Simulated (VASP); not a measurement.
# InGaAs2 (P-4m2) in VASP: relaxation of cell and atoms with r2SCAN

Aim: the relaxation of cell and atoms of InGaAs2 with r2SCAN.

All numbers are computed with VASP 6.6.1; they aren't measurements. Logs are shortened: lines on timing, memory, paths and dates and some standing lists are left out, and cuts for length are marked.

### Step 1. The cell of the first run

Symmetry: P-4m2, No. 115, tetragonal system. Conventional cell: a = 4.126 Å, b = 4.126 Å, c = 5.884 Å, α = 90.00°, β = 90.00°, γ = 90.00°. In (site symmetry -4m2) has 4 As at 2.60 Å within 3.4 Å. Ga (site symmetry -4m2) has 4 As at 2.47 Å within 3.3 Å. As (site symmetry 2mm) has 2 Ga at 2.47 Å and 2 In at 2.60 Å within 3.3 Å.

### Step 2. Relaxation of cell and atoms, r2SCAN, target pressure 2 GPa, at which the enthalpy is minimised

Contents of POSCAR:

```
InGaAs2
1.0
    4.1264218493      0.0000000000      0.0000000000
    0.0000000000      4.1264218493      0.0000000000
    0.0000000000      0.0000000000      5.8840016129
In Ga As
1 1 2
Direct
    0.0000000000      0.0000000000      0.5000000000
    0.5000000000      0.5000000000      0.0000000000
    0.5000000000      0.0000000000      0.7698871176
    0.0000000000      0.5000000000      0.2301128824
```

Contents of INCAR.step1:

```
SYSTEM = InGaAs2
PREC     = Accurate       ! precision mode
ENCUT    = 600            ! plane-wave cutoff, eV
ISMEAR   = 0              ! smearing method
SIGMA    = 0.01           ! smearing width, eV
LREAL    = .False.        ! projectors in reciprocal space
LASPH    = .True.         ! aspherical terms in the spheres
NELM     = 100            ! most SCF steps
GGA      = PE             ! functional
ALGO     = Normal         ! electronic algorithm
EDIFF    = 1E-4           ! SCF threshold, eV
LWAVE    = .True.         ! write WAVECAR
LCHARG   = .False.        ! write CHGCAR
```

Contents of INCAR.step2:

```
SYSTEM = InGaAs2
PREC     = Accurate       ! precision mode
ENCUT    = 600            ! plane-wave cutoff, eV
EDIFF    = 1E-6           ! SCF threshold, eV
ISMEAR   = 0              ! smearing method
SIGMA    = 0.01           ! smearing width, eV
LREAL    = .False.        ! projectors in reciprocal space
LASPH    = .True.         ! aspherical terms in the spheres
NELM     = 100            ! most SCF steps
ALGO     = Normal         ! electronic algorithm
ISIF     = 3              ! what is computed and relaxed
LWAVE    = .False.        ! write WAVECAR
LCHARG   = .False.        ! write CHGCAR
METAGGA  = R2SCAN         ! meta-GGA
LMIXTAU  = .True.       
IBRION   = 2              ! ionic algorithm
NSW      = 70             ! ionic steps
EDIFFG   = -0.008         ! ionic threshold
PSTRESS  = 20.0         
ISTART   = 1
```

Contents of KPOINTS:

```
regular mesh
0
Gamma
  8 8 6
  0 0 0
```

Potentials or basis: VASP PAW PBE potentials, release 64 (In_d, Ga_d, As).

Launch:

```console
$ cat potpaw_PBE.64/In_d/POTCAR potpaw_PBE.64/Ga_d/POTCAR potpaw_PBE.64/As/POTCAR > POTCAR
$ cp INCAR.step1 INCAR
$ mpirun -np 1 vasp_std > vasp.out
$ cp INCAR.step2 INCAR
$ mpirun -np 1 vasp_std > vasp.out
```

OUTCAR:

```text
SYSTEM = InGaAs2
   PREC = Accurate
   ENCUT = 600
   EDIFF = 1E-6
   ISMEAR = 0
   LREAL = .False.
   LASPH = .True.
   NELM = 100
   ISIF = 3
   METAGGA = R2SCAN
   IBRION = 2
   NSW = 70
   EDIFFG = -0.008
   PSTRESS = 20.0
   ISTART = 1

 ion  position               nearest neighbor table
   1  0.000  0.000  0.500-   3 2.60   4 2.60   4 2.60   3 2.60
   2  0.500  0.500  0.000-   3 2.47   4 2.47   3 2.47   4 2.47
   3  0.500  0.000  0.770-   2 2.47   2 2.47   1 2.60   1 2.60
   4  0.000  0.500  0.230-   2 2.47   2 2.47   1 2.60   1 2.60

  LATTYP: Found a simple tetragonal cell.
 ALAT       =     4.1264218493
 C/A-ratio  =     1.4259331275

  Lattice vectors:

 A1 = (   4.1264218493,   0.0000000000,   0.0000000000)
 A2 = (   0.0000000000,   4.1264218493,   0.0000000000)
 A3 = (   0.0000000000,   0.0000000000,   5.8840016129)

Analysis of symmetry for initial positions (statically):
=====================================================================
 Subroutine PRICEL returns:
 Original cell was already a primitive cell.

 Routine SETGRP: Setting up the symmetry group for a
 simple tetragonal supercell.

 Subroutine GETGRP returns: Found  8 space group operations
 (whereof  8 operations were pure point group operations)
 out of a pool of 16 trial point group operations.

The static configuration has the point symmetry D_2d.

Analysis of symmetry for dynamics (positions and initial velocities):
=====================================================================
 Subroutine PRICEL returns:
 Original cell was already a primitive cell.

 Routine SETGRP: Setting up the symmetry group for a
 simple tetragonal supercell.

 Subroutine GETGRP returns: Found  8 space group operations
 (whereof  8 operations were pure point group operations)
 out of a pool of 16 trial point group operations.

The dynamic configuration has the point symmetry D_2d.

 Subroutine INISYM returns: Found  8 space group operations
 (whereof  8 operations are pure point group operations),
 and found     1 'primitive' translations

----------------------------------------------------------------------------------------

                                     Primitive cell

  volume of cell :     100.1890

  direct lattice vectors                    reciprocal lattice vectors
     4.126421849  0.000000000  0.000000000     0.242340710  0.000000000  0.000000000
     0.000000000  4.126421849  0.000000000     0.000000000  0.242340710  0.000000000
     0.000000000  0.000000000  5.884001613     0.000000000  0.000000000  0.169952367

  length of vectors
     4.126421849  4.126421849  5.884001613     0.242340710  0.242340710  0.169952367

  position of ions in fractional coordinates (direct lattice)
     0.000000000  0.000000000  0.500000000
     0.500000000  0.500000000  0.000000000
     0.500000000  0.000000000  0.769887118
     0.000000000  0.500000000  0.230112882

  ion indices of the primitive-cell ions
   primitive index   ion index
                 1           1
                 2           2
                 3           3
                 4           4

----------------------------------------------------------------------------------------

 KPOINTS: regular mesh

Automatic generation of k-mesh.
 Grid dimensions read from file:
 generate k-points for:    8    8    6

 Generating k-lattice:

  Cartesian coordinates                     Fractional coordinates (reciprocal lattice)
     0.030292589  0.000000000  0.000000000     0.125000000  0.000000000  0.000000000
     0.000000000  0.030292589  0.000000000     0.000000000  0.125000000  0.000000000
     0.000000000  0.000000000  0.028325394     0.000000000  0.000000000  0.166666667

  Length of vectors
     0.030292589  0.030292589  0.028325394

  Shift w.r.t. Gamma in fractional coordinates (k-lattice)
     0.000000000  0.000000000  0.000000000

 Subroutine IBZKPT returns following result:
 ===========================================

 Found     60 irreducible k-points:

 Following reciprocal coordinates:
            Coordinates               Weight
  0.000000  0.000000  0.000000      1.000000
  0.125000  0.000000  0.000000      4.000000
  0.250000  0.000000  0.000000      4.000000
  0.375000  0.000000  0.000000      4.000000
  0.500000  0.000000  0.000000      2.000000
  0.125000  0.125000  0.000000      4.000000
[... 16 lines left out ...]
  0.375000  0.125000  0.166667     16.000000
  0.500000  0.125000  0.166667      8.000000
 [... further k-points ...]
   k-points           NKPTS =     60   k-points in BZ     NKDIM =     60   number of bands    NBANDS=     22
   number of dos      NEDOS =    301   number of ions     NIONS =      4
   total plane-waves  NPLWV =  62208
   dimension x,y,z NGX =    36 NGY =   36 NGZ =   48
   dimension x,y,z NGXF=    72 NGYF=   72 NGZF=   96
   ions per type =               1   1   2
   NGX,Y,Z   is equivalent  to a cutoff of  14.50, 14.50, 13.56 a.u.
   NGXF,Y,Z  is equivalent  to a cutoff of  29.01, 29.01, 27.12 a.u.
 SYSTEM =  InGaAs2
   PREC   = accura    normal or accurate (medium, high low for compatibility)
   ISTART =      1    job   : 0-new  1-cont  2-samecut
   ICHARG =      0    charge: 1-file 2-atom 10-const
   ISPIN  =      1    spin polarized calculation?
   LNONCOLLINEAR =      F non collinear calculations
   LSORBIT =      F    spin-orbit coupling
   LASPH  =      T    aspherical Exc in radial PAW
   ENCUT  =  600.0 eV  44.10 Ry    6.64 a.u.   8.24  8.24 11.75*2*pi/ulx,y,z
   NELM   =    100;   NELMIN=  2; NELMDL=  0     # of ELM steps
   EDIFF  = 0.1E-05   stopping-criterion for ELM
   LREAL  =      F    real-space projection
   EDIFFG = -.8E-02   stopping-criterion for IOM
   NSW    =     70    number of steps for IOM
   IBRION =      2    ionic relax: 0-MD 1-quasi-New 2-CG
   NFREE  =      1    steps in history (QN), initial steepest desc. (CG)
   ISIF   =      3    stress and relaxation
   ISYM   =      2    0-nonsym 1-usesym 2-fastsym
   POTIM  = 0.5000    time-step for ionic-motion
   TEBEG  =    0.0;   TEEND  =   0.0 temperature during run
   PSTRESS=   20.0 pullay stress
   NELECT =      36.0000    total number of electrons
   NUPDOWN=      -1.0000    fix difference up-down
   EMIN   =  10.00;   EMAX   =-10.00  energy-range for DOS
   EFERMI =   0.00;   METHOD = LEGACY
   ISMEAR =     0;   SIGMA  =   0.01  broadening in eV -4-tet -1-fermi 0-gaus
   EFERMI_NEDOS =   21; number of points for ismear=-14 and -15
   IALGO  =     38    algorithm
   IMIX   =      4    mixing-type and parameters
     AMIX     =   0.40;   BMIX     =  1.00
     AMIX_MAG =   1.60;   BMIX_MAG =  1.00
  volume/ion in A,a.u.               =      25.05       169.03
  Fermi-wavevector in a.u.,A,eV,Ry     =   1.163864  2.199384 18.430179  1.354580
  Thomas-Fermi vector in A             =   2.300409
   LORBIT       =      0    0 simple, 1 ext, 2 COOP (PROOUT), +10 PAW based schemes
   METAGGA = R2SCAN    functional components
   LHFCALC =     F    Hartree Fock is set to
   AEXX    =    0.0000 exact exchange contribution
   IVDW    =     0    specifies the selected vdW correction
   LEPSILON=     F    determine dielectric tensor
   LRPA    =     F    only Hartree local field effects (RPA)
 conjugate gradient relaxation of ions
 non-spin polarized calculation
 Gauss-broadening in eV      SIGMA  =   0.01
  energy-cutoff  :      600.00
  volume of cell :      100.19
 maximum number of plane-waves:      3365
 NGX is ok and might be reduce to    36

--------------------------------------- Ionic step        1  -------------------------------------------

 number of electron      35.9999984 magnetization

 Free energy of the ion-electron system (eV)
  ---------------------------------------------------
  ext. energy  EPLUGINS =         0.00000000
  ---------------------------------------------------
  free energy    TOTEN  =       -65.01473371 eV

  energy without entropy =      -65.01473371  energy(sigma->0) =      -65.01473371

 E-fermi :   4.1664     XC(G=0):  -9.9490

 val. band max:        4.0920587275   @ k =   0.0000   0.0000   0.0000
 cond. band min:       4.4988154126   @ k =   0.0000   0.0000   0.0000
 fundamental gap:      0.4067566851
 Fermi energy:         4.1664464044

 k-point     1 :       0.0000    0.0000    0.0000
  band No.  band energies     occupation
      1     -11.3053      2.00000
      2     -11.2221      2.00000
      3     -11.2221      2.00000
      4     -11.1789      2.00000
      5     -11.1430      2.00000
      6     -10.9041      2.00000
[... 14 lines left out ...]
     21       6.2637      0.00000
     22       8.2250      0.00000
[... 1366 lines left out ...]
 POSITION                                       TOTAL-FORCE (eV/Angst)
 -----------------------------------------------------------------------------------
      4.11277      0.00000      2.93341        -0.000000     -0.000000      0.000000
      2.05639      2.05639      0.00000         0.000000      0.000000      0.000000
      2.05639      0.00000      4.51817         0.000000     -0.000000      0.008652
      0.00000      2.05639      1.34864        -0.000000     -0.000000     -0.008652
 -----------------------------------------------------------------------------------
    total drift:                                0.000000      0.000000      0.000000

  FREE ENERGIE OF THE ION-ELECTRON SYSTEM (eV)
  ---------------------------------------------------
  free  energy   TOTEN  =       -65.0050230882 eV

  energy  without entropy=      -65.0050230882  energy(sigma->0) =      -65.00502309

  enthalpy is  TOTEN    =       -63.7662507513 eV   P V=        1.2387723369

--------------------------------------- Ionic step        6  -------------------------------------------

 number of electron      35.9999987 magnetization

 Free energy of the ion-electron system (eV)
  ---------------------------------------------------
  ext. energy  EPLUGINS =         0.00000000
  ---------------------------------------------------
  free energy    TOTEN  =       -65.00500545 eV

  energy without entropy =      -65.00500545  energy(sigma->0) =      -65.00500545

 E-fermi :   4.2725     XC(G=0):  -9.9942

 val. band max:        4.1901107868   @ k =   0.0000   0.0000   0.0000
 cond. band min:       4.6541630489   @ k =   0.0000   0.0000   0.0000
 fundamental gap:      0.4640522621
 Fermi energy:         4.2725150036

 k-point     1 :       0.0000    0.0000    0.0000
  band No.  band energies     occupation
      1     -11.2325      2.00000
      2     -11.1448      2.00000
      3     -11.1448      2.00000
      4     -11.0999      2.00000
      5     -11.0640      2.00000
      6     -10.8294      2.00000
[... 14 lines left out ...]
     21       6.3638      0.00000
     22       8.3249      0.00000
[... 588 lines left out ...]
 VOLUME and BASIS-vectors are now :
 -----------------------------------------------------------------------------
  energy-cutoff  :      600.00
  volume of cell :       99.23
      direct lattice vectors                 reciprocal lattice vectors
     4.112364861  0.000000000  0.000000000     0.243169085  0.000000000 -0.000000000
     0.000000000  4.112364861  0.000000000     0.000000000  0.243169085  0.000000000
     0.000000000  0.000000000  5.867850876     0.000000000  0.000000000  0.170420145

 POSITION                                       TOTAL-FORCE (eV/Angst)
 -----------------------------------------------------------------------------------
      0.00000      0.00000      2.93393         0.000000      0.000000      0.000000
      2.05618      2.05618      0.00000         0.000000     -0.000000      0.000000
      2.05618      0.00000      4.51997        -0.000000      0.000000     -0.004177
      4.11236      2.05618      1.34788         0.000000      0.000000      0.004177
 -----------------------------------------------------------------------------------
    total drift:                                0.000000      0.000000      0.000000

  FREE ENERGIE OF THE ION-ELECTRON SYSTEM (eV)
  ---------------------------------------------------
  free  energy   TOTEN  =       -65.0050054457 eV

  energy  without entropy=      -65.0050054457  energy(sigma->0) =      -65.00500545

  enthalpy is  TOTEN    =       -63.7662608849 eV   P V=        1.2387445608

 reached required accuracy - stopping structural energy minimisation
```

Wall time 26 min (1 thread of AMD EPYC 9755, shared host); peak memory 0.37 GiB.

What came out:

```
Free energy                                                : -65.0050 eV
Relaxed volume                                             : 24.81 Å³/atom
Relaxed cell                                               : a = 4.112 Å, b = 4.112 Å, c = 5.868 Å, α = 90.00°, β = 90.00°, γ = 90.00°
Space group after relaxing (to 0.1 Å)                      : P-4m2 (No. 115)
Energy change on relaxing (the run minimises the enthalpy) : +2.4 meV/atom
Ionic steps                                                : 6
Pressure after relaxing                                    : 2.0 GPa
Largest force after relaxing                               : 0.004 eV/Å
Band gap on the k mesh                                     : 0.46 eV
```

Forces on the atoms (eV/Å):
```
In   0.000  0.000  0.000
Ga   0.000  0.000  0.000
As   0.000  0.000 -0.004
As   0.000  0.000  0.004
```

Step by step:
| step | energy change (eV) | largest force (eV/Å) | pressure (GPa) | volume (Å³) |
| --- | --- | --- | --- | --- |
| 1 | 0.0000 | 0.0171 | 1.29 | 100.19 |
| 2 | 0.0186 | 0.0231 | 2.49 | 98.60 |
| 3 | 0.0100 | 0.0207 | 2.02 | 99.22 |
| 4 | 0.0097 | 0.0205 | 1.99 | 99.24 |
| 5 | 0.0097 | 0.0087 | 1.99 | 99.24 |
| 6 | 0.0097 | 0.0042 | 1.99 | 99.23 |

Final structure:
```yaml
crystal:
  lattice:
    - [4.11236, 0.00000, 0.00000]
    - [0.00000, 4.11236, 0.00000]
    - [0.00000, 0.00000, 5.86785]
  atoms:
    - { symbol: In, position: [0.00000, 0.00000, 0.50000] }
    - { symbol: Ga, position: [0.50000, 0.50000, 0.00000] }
    - { symbol: As, position: [0.50000, 0.00000, 0.77029] }
    - { symbol: As, position: [0.00000, 0.50000, 0.22971] }
```

Levels at points of the mesh, in eV from the valence-band top:
```csv
k point,band 14,band 15,band 16,band 17,band 18,band 19,band 20,band 21,band 22
"(0.00, 0.00, 0.00)",-2.71,-2.71,-0.19,0.00,0.00,0.46,1.81,2.17,4.13
"(0.50, 0.00, 0.00)",-5.16,-3.42,-3.12,-1.56,-0.89,2.43,3.61,5.28,5.44
"(0.50, 0.50, 0.00)",-6.02,-2.85,-2.67,-2.67,-2.48,1.71,1.71,1.92,2.26
"(0.00, 0.00, 0.50)",-3.96,-2.04,-2.04,-1.29,-1.29,2.20,2.26,3.25,3.78
"(0.50, 0.00, 0.50)",-6.25,-1.53,-1.20,-1.16,-0.80,0.98,1.55,4.59,4.97
"(0.50, 0.50, 0.50)",-5.73,-3.47,-3.38,-3.27,-3.27,4.70,4.74,4.74,4.79
```

Caveat: the cell is relaxed towards a set pressure, so the run minimises the enthalpy, not the energy; semilocal functionals underestimate gaps, and a narrow one can read as zero; the PAW data sets were made with another functional, which shifts forces and pressure a little; spin-orbit coupling is left out, which moves the levels of the heavy elements.
